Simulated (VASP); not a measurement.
# ZnS (P6_3mc) in VASP: single point with LDA

Aim: the single point of ZnS with LDA.

All numbers are computed with VASP 6.6.1; they aren't measurements. Logs are shortened: lines on timing, memory, paths and dates and some standing lists are left out, and cuts for length are marked.

## (1) The cell of the first run

Symmetry: P6_3mc, No. 186, hexagonal system. The conventional cell has a = 3.742 Å, b = 3.742 Å, c = 12.259 Å, α = 90.00°, β = 90.00°, γ = 120.00°. Within 3.0 Å of Zn (site symmetry 3m) lie 4 S at 2.29 Å. Zn (site symmetry 3m) has 4 S at 2.29 to 2.30 Å within 3.0 Å. Within 3.0 Å of S (site symmetry 3m) lie 4 Zn at 2.29 Å. S (site symmetry 3m) has 4 Zn at 2.29 to 2.30 Å within 3.0 Å.

## (2) Single point, LDA

Input file INCAR:

```
  ALGO = Normal
  EDIFF = 1E-7
  ENCUT = 520
  ISIF = 2
  ISMEAR = 0
  LASPH = T
  LCHARG = T
  LELF = T
  LREAL = Auto
  LVHAR = T
  LWAVE = F
  NBANDS = 86
  NELM = 60
  PREC = Accurate
  SIGMA = 0.05
```

Input file KPOINTS:

```
k-points
0
Gamma
  6 4 2
```

Input file POSCAR:

```
ZnS
1.0
    3.7418546051      0.0000000000      0.0000000000
    0.0000000000      6.4810822906      0.0000000000
    0.0000000000      0.0000000000     12.2586683531
Zn S
8 8
Direct
    0.0000000000      0.0000000000      0.0001903828
    0.5000000000      0.5000000000      0.0001903828
    0.5000000000      0.5000000000      0.5001903828
    0.0000000000      0.0000000000      0.5001903828
    1.0000000000      0.3333333333      0.2500608066
    0.5000000000      0.8333333333      0.2500608066
    0.5000000000      0.1666666667      0.7500608066
    1.0000000000      0.6666666667      0.7500608066
    0.5000000000      0.5000000000      0.1871892179
    0.0000000000      0.0000000000      0.1871892179
    0.5000000000      0.5000000000      0.6871892179
    0.0000000000      0.0000000000      0.6871892179
    1.0000000000      0.3333333333      0.4375595927
    0.5000000000      0.8333333333      0.4375595927
    0.5000000000      0.1666666667      0.9375595927
    1.0000000000      0.6666666667      0.9375595927
```

Potentials or basis: VASP PAW LDA potentials, release 64 (Zn, S).

Command:

```
$ cat potpaw_LDA.64/Zn/POTCAR potpaw_LDA.64/S/POTCAR > POTCAR
$ mpirun -np 1 vasp_std > vasp.out
```

OUTCAR:

```text
EDIFF = 1E-7
   ENCUT = 520
   ISIF = 2
   ISMEAR = 0
   LASPH = T
   LREAL = Auto
   NELM = 60
   PREC = Accurate

 ion  position               nearest neighbor table
   1  0.000  0.000  0.000-  10 2.29  16 2.29  15 2.29  15 2.29
   2  0.500  0.500  0.000-   9 2.29  15 2.29  16 2.29  16 2.29
   3  0.500  0.500  0.500-  11 2.29  14 2.29  13 2.29  13 2.29
   4  0.000  0.000  0.500-  12 2.29  13 2.29  14 2.29  14 2.29
   5  0.000  0.333  0.250-  10 2.29   9 2.29   9 2.29  13 2.30
   6  0.500  0.833  0.250-   9 2.29  10 2.29  10 2.29  14 2.30
[... 8 lines left out ...]
  15  0.500  0.167  0.938-   2 2.29   1 2.29   1 2.29   7 2.30
  16  0.000  0.667  0.938-   1 2.29   2 2.29   2 2.29   8 2.30

  LATTYP: Found a simple orthorhombic cell.
 ALAT       =     3.7418546051
 B/A-ratio  =     1.7320508076
 C/A-ratio  =     3.2760942492

  Lattice vectors:

 A1 = (   3.7418546051,   0.0000000000,   0.0000000000)
 A2 = (   0.0000000000,   6.4810822906,   0.0000000000)
 A3 = (   0.0000000000,   0.0000000000,  12.2586683531)

Analysis of symmetry for initial positions (statically):
=====================================================================
 Subroutine PRICEL returns following result:

  LATTYP: Found a hexagonal cell.
 ALAT       =     3.7418546051
 C/A-ratio  =     3.2760942492

  Lattice vectors:

 A1 = (  -3.7418546051,   0.0000000000,   0.0000000000)
 A2 = (   1.8709273025,  -3.2405411453,   0.0000000000)
 A3 = (   0.0000000000,   0.0000000000,  12.2586683531)

   2 primitive cells build up your supercell.

 Routine SETGRP: Setting up the symmetry group for a
 simple orthorhombic supercell.

 Subroutine GETGRP returns: Found  4 space group operations
 (whereof  2 operations were pure point group operations)
 out of a pool of  8 trial point group operations.

The static configuration has the point symmetry C_1h.
 The point group associated with its full space group is C_2v.

Analysis of symmetry for dynamics (positions and initial velocities):
=====================================================================
 Subroutine PRICEL returns following result:

  LATTYP: Found a hexagonal cell.
 ALAT       =     3.7418546051
 C/A-ratio  =     3.2760942492

  Lattice vectors:

 A1 = (  -3.7418546051,   0.0000000000,   0.0000000000)
 A2 = (   1.8709273025,  -3.2405411453,   0.0000000000)
 A3 = (   0.0000000000,   0.0000000000,  12.2586683531)

   2 primitive cells build up your supercell.

 Routine SETGRP: Setting up the symmetry group for a
 simple orthorhombic supercell.

 Subroutine GETGRP returns: Found  4 space group operations
 (whereof  2 operations were pure point group operations)
 out of a pool of  8 trial point group operations.

The dynamic configuration has the point symmetry C_1h.
 The point group associated with its full space group is C_2v.

 Subroutine INISYM returns: Found  4 space group operations
 (whereof  2 operations are pure point group operations),
 and found     2 'primitive' translations

----------------------------------------------------------------------------------------

                                     Primitive cell

  volume of cell :     148.6441

  direct lattice vectors                    reciprocal lattice vectors
    -3.741854605  0.000000000  0.000000000    -0.267247156 -0.154295217  0.000000000
     1.870927303 -3.240541145  0.000000000     0.000000000 -0.308590434  0.000000000
     0.000000000  0.000000000 12.258668353     0.000000000  0.000000000  0.081574929

  length of vectors
     3.741854605  3.741854605 12.258668353     0.308590434  0.308590434  0.081574929

  position of ions in fractional coordinates (direct lattice)
     0.000000000  0.000000000  0.000190383
     0.000000000  0.000000000  0.500190383
     0.666666667  0.333333333  0.250060807
     0.333333333  0.666666667  0.750060807
     0.000000000  0.000000000  0.187189218
     0.000000000  0.000000000  0.687189218
     0.666666667  0.333333333  0.437559593
     0.333333333  0.666666667  0.937559593

  ion indices of the primitive-cell ions
   primitive index   ion index
                 1           1
                 2           4
                 3           5
                 4           8
                 5          10
                 6          12
                 7          13
                 8          16

----------------------------------------------------------------------------------------

 KPOINTS: k-points

Automatic generation of k-mesh.
 Grid dimensions read from file:
 generate k-points for:    6    4    2

 Generating k-lattice:

  Cartesian coordinates                     Fractional coordinates (reciprocal lattice)
     0.044541193  0.000000000  0.000000000     0.166666667  0.000000000  0.000000000
     0.000000000  0.038573804  0.000000000     0.000000000  0.250000000  0.000000000
     0.000000000  0.000000000  0.040787464     0.000000000  0.000000000  0.500000000

  Length of vectors
     0.044541193  0.038573804  0.040787464

  Shift w.r.t. Gamma in fractional coordinates (k-lattice)
     0.000000000  0.000000000  0.000000000

 Subroutine IBZKPT returns following result:
 ===========================================

 Found     24 irreducible k-points:

 Following reciprocal coordinates:
            Coordinates               Weight
  0.000000  0.000000  0.000000      1.000000
  0.166667  0.000000  0.000000      2.000000
  0.333333  0.000000  0.000000      2.000000
  0.500000  0.000000  0.000000      1.000000
  0.000000  0.250000  0.000000      2.000000
  0.166667  0.250000  0.000000      4.000000
[... 16 lines left out ...]
  0.333333  0.500000  0.500000      2.000000
  0.500000  0.500000  0.500000      1.000000
   k-points           NKPTS =     24   k-points in BZ     NKDIM =     24   number of bands    NBANDS=     86
   number of dos      NEDOS =    301   number of ions     NIONS =     16
   total plane-waves  NPLWV = 129024
   dimension x,y,z NGX =    28 NGY =   48 NGZ =   96
   dimension x,y,z NGXF=    56 NGYF=   96 NGZF=  192
   ions per type =               8   8
   NGX,Y,Z   is equivalent  to a cutoff of  12.44, 12.31, 13.02 a.u.
   NGXF,Y,Z  is equivalent  to a cutoff of  24.88, 24.62, 26.04 a.u.
 SYSTEM =  unknown system
   PREC   = accura    normal or accurate (medium, high low for compatibility)
   ISTART =      0    job   : 0-new  1-cont  2-samecut
   ICHARG =      2    charge: 1-file 2-atom 10-const
   ISPIN  =      1    spin polarized calculation?
   LNONCOLLINEAR =      F non collinear calculations
   LSORBIT =      F    spin-orbit coupling
   LASPH  =      T    aspherical Exc in radial PAW
   ENCUT  =  520.0 eV  38.22 Ry    6.18 a.u.   6.96 12.05 22.79*2*pi/ulx,y,z
   NELM   =     60;   NELMIN=  2; NELMDL= -5     # of ELM steps
   EDIFF  = 0.1E-06   stopping-criterion for ELM
   LREAL  =      T    real-space projection
   EDIFFG = 0.1E-05   stopping-criterion for IOM
   NSW    =      0    number of steps for IOM
   IBRION =     -1    ionic relax: 0-MD 1-quasi-New 2-CG
   NFREE  =      0    steps in history (QN), initial steepest desc. (CG)
   ISIF   =      2    stress and relaxation
   ISYM   =      2    0-nonsym 1-usesym 2-fastsym
   POTIM  = 0.5000    time-step for ionic-motion
   TEBEG  =    0.0;   TEEND  =   0.0 temperature during run
   PSTRESS=    0.0 pullay stress
   NELECT =     144.0000    total number of electrons
   NUPDOWN=      -1.0000    fix difference up-down
   EMIN   =  10.00;   EMAX   =-10.00  energy-range for DOS
   EFERMI =   0.00;   METHOD = LEGACY
   ISMEAR =     0;   SIGMA  =   0.05  broadening in eV -4-tet -1-fermi 0-gaus
   EFERMI_NEDOS =   21; number of points for ismear=-14 and -15
   IALGO  =     38    algorithm
   IMIX   =      4    mixing-type and parameters
     AMIX     =   0.40;   BMIX     =  1.00
     AMIX_MAG =   1.60;   BMIX_MAG =  1.00
  volume/ion in A,a.u.               =      18.58       125.39
  Fermi-wavevector in a.u.,A,eV,Ry     =   1.285690  2.429603 22.490429  1.653000
  Thomas-Fermi vector in A             =   2.417810
   LORBIT       =      0    0 simple, 1 ext, 2 COOP (PROOUT), +10 PAW based schemes
   GGA     = CA    functional components
   LHFCALC =     F    Hartree Fock is set to
   AEXX    =    0.0000 exact exchange contribution
   IVDW    =     0    specifies the selected vdW correction
   LEPSILON=     F    determine dielectric tensor
   LRPA    =     F    only Hartree local field effects (RPA)
 non-spin polarized calculation
 Gauss-broadening in eV      SIGMA  =   0.05
  energy-cutoff  :      520.00
  volume of cell :      297.29
 maximum number of plane-waves:      8044
 NGX is ok and might be reduce to    28

 number of electron     144.0000079 magnetization

 Free energy of the ion-electron system (eV)
  ---------------------------------------------------
  ext. energy  EPLUGINS =         0.00000000
  ---------------------------------------------------
  free energy    TOTEN  =       -65.63996237 eV

  energy without entropy =      -65.63996237  energy(sigma->0) =      -65.63996237

 E-fermi :   2.7353     XC(G=0): -10.3124

 val. band max:        2.5230861836   @ k =   0.0000   0.0000   0.0000
 cond. band min:       4.7174678012   @ k =   0.0000   0.0000   0.0000
 fundamental gap:      2.1943816175
 Fermi energy:         2.7352975036

 k-point     1 :       0.0000    0.0000    0.0000
  band No.  band energies     occupation
      1     -11.0391      2.00000
      2     -10.5645      2.00000
      3     -10.5514      2.00000
      4      -9.9772      2.00000
      5      -9.9709      2.00000
      6      -9.7987      2.00000
[... 76 lines left out ...]
     83       8.6005      0.00000
     84       8.6786      0.00000

 k-point     2 :       0.1667    0.0000    0.0000
  band No.  band energies     occupation
      1     -10.8829      2.00000
      2     -10.4345      2.00000
      3     -10.4213      2.00000
      4      -9.8899      2.00000
      5      -9.8842      2.00000
      6      -9.7518      2.00000
[... 1903 lines left out ...]
     83       7.4724      0.00000
     84       7.4724      0.00000

 k-point    24 :       0.5000    0.5000    0.5000
  band No.  band energies     occupation
      1      -9.9241      2.00000
      2      -9.9241      2.00000
      3      -9.9241      2.00000
      4      -9.9241      2.00000
      5      -9.6642      2.00000
      6      -9.6642      2.00000
[... 76 lines left out ...]
     83       7.0436      0.00000
     84       7.0436      0.00000
 [bands above 84 left out]

------------------------ aborting loop because EDIFF is reached ----------------------------------------

  FORCE on cell =-STRESS in cart. coord.  units (eV):
  Direction    XX          YY          ZZ          XY          YZ          ZX
  --------------------------------------------------------------------------------------
  -------------------------------------------------------------------------------------
  Total        0.5413909      0.4556511      0.4016475      0.0000000      0.0000000      0.0000000
  in kB        2.9177211      2.4556431      2.1646011      0.0000000      0.0000000      0.0000000
  external PRESSURE =       2.5126551 kB  Pullay stress =       0.0000000 kB

 VOLUME and BASIS-vectors are now :
 -----------------------------------------------------------------------------
  energy-cutoff  :      520.00
  volume of cell :      297.29
      direct lattice vectors                 reciprocal lattice vectors
     3.741854605  0.000000000  0.000000000     0.267247156  0.000000000  0.000000000
     0.000000000  6.481082291  0.000000000     0.000000000  0.154295217  0.000000000
     0.000000000  0.000000000 12.258668353     0.000000000  0.000000000  0.081574929

 POSITION                                       TOTAL-FORCE (eV/Angst)
 -----------------------------------------------------------------------------------
      0.00000      0.00000      0.00233        -0.000000     -0.000545      0.004623
      1.87093      3.24054      0.00233        -0.000000     -0.000545      0.004623
      1.87093      3.24054      6.13167        -0.000000      0.000545      0.004623
      0.00000      0.00000      6.13167        -0.000000      0.000545      0.004623
      0.00000      2.16036      3.06541        -0.000000     -0.000431      0.003919
      1.87093      5.40090      3.06541         0.000000     -0.000431      0.003919
[... 8 lines left out ...]
      1.87093      1.08018     11.49323        -0.000000      0.000328     -0.005349
      0.00000      4.32072     11.49323        -0.000000      0.000328     -0.005349
 -----------------------------------------------------------------------------------
    total drift:                                0.000000      0.000000      0.007689

  FREE ENERGIE OF THE ION-ELECTRON SYSTEM (eV)
  ---------------------------------------------------
  free  energy   TOTEN  =       -65.6399623656 eV

  energy  without entropy=      -65.6399623656  energy(sigma->0) =      -65.63996237
```

Run time: 25 min. Hardware: 1 thread of Intel Xeon (Emerald Rapids), shared host; peak memory 0.52 GiB.

What came out:

* Free energy: -65.6400 eV
* Pressure: 0.3 GPa
* Largest force: 0.005 eV/Å
* Band gap on the k mesh: 2.19 eV

Forces on the atoms (eV/Å):
```
Zn   0.000 -0.001  0.005
Zn   0.000 -0.001  0.005
Zn   0.000  0.001  0.005
Zn   0.000  0.001  0.005
Zn   0.000  0.000  0.004
Zn   0.000  0.000  0.004
Zn   0.000  0.000  0.004
Zn   0.000  0.000  0.004
S    0.000  0.001 -0.003
S    0.000  0.001 -0.003
S    0.000 -0.001 -0.003
S    0.000 -0.001 -0.003
S    0.000  0.000 -0.005
S    0.000  0.000 -0.005
S    0.000  0.000 -0.005
S    0.000  0.000 -0.005
```

Levels at points of the mesh, in eV from the valence-band top:
```
           k point  band 70  band 71  band 72  band 73  band 74  band 75
(0.00, 0.00, 0.00)    -0.05     0.00     0.00     2.19     3.11     3.12
(0.50, 0.00, 0.00)    -1.61    -1.45    -1.45     4.11     4.11     4.50
(0.00, 0.50, 0.00)    -0.63    -0.50    -0.50     3.67     3.67     3.96
(0.50, 0.50, 0.00)    -1.25    -0.97    -0.97     3.11     3.11     3.13
(0.00, 0.00, 0.50)    -0.16    -0.16    -0.16     3.06     3.06     3.26
(0.50, 0.00, 0.50)    -1.31    -1.31    -1.31     4.41     4.41     4.41
(0.00, 0.50, 0.50)    -0.72    -0.72    -0.72     3.76     3.76     3.76
(0.50, 0.50, 0.50)    -1.23    -1.23    -1.23     3.47     3.47     3.47
```
